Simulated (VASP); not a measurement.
A run of VASP 6.6.1:

Contents of INCAR:

```
SYSTEM = Te2Mo
  PREC = Accurate
  ENCUT = 520
  EDIFF = 1E-6
  ISMEAR = 0
  SIGMA = 0.03
  LREAL = .FALSE.
  LASPH = .TRUE.
  NELM = 80
  ALGO = Normal
  ISIF = 2
  LWAVE = .FALSE.
  LCHARG = .TRUE.
  GGA = PS
  IVDW = 12
  LELF = .TRUE.
  LVHAR = .TRUE.
  NBANDS = 35
```

KPOINTS

```
Automatic mesh
0
G
  12 12 4
  0 0 0
```

POSCAR

```
Te2Mo
1.0
    3.4342568898      0.0000000000      0.0000000000
   -1.7171284449      2.9741537097      0.0000000000
    0.0000000000      0.0000000000     13.3392209036
Te Mo
4 2
Direct
    0.2868312791      0.6666666667      0.6072278465
    0.7131687209      0.3333333333      0.1205719541
    0.2868312791      0.6666666667      0.8927721535
    0.7131687209      0.3333333333      0.3794280459
    0.3790566218      0.6666666667      0.2500000000
    0.6209433782      0.3333333333      0.7500000000
```

Potentials or basis: VASP PAW PBE potentials, release 64 (Te, Mo_sv).

Command:

```sh
$ cat potpaw_PBE.64/Te/POTCAR potpaw_PBE.64/Mo_sv/POTCAR > POTCAR
$ mpirun -np 1 vasp_std > vasp.out
```

Hardware: 1 thread of Oxide Virtual Turin-like Processor, on a shared host.

Task: Estimate the wall time of this run.

Result: It took 23 min on 1 thread of Oxide Virtual Turin-like Processor (shared host), peak memory 0.86 GiB. Counts: scf iterations 16, k points 222.
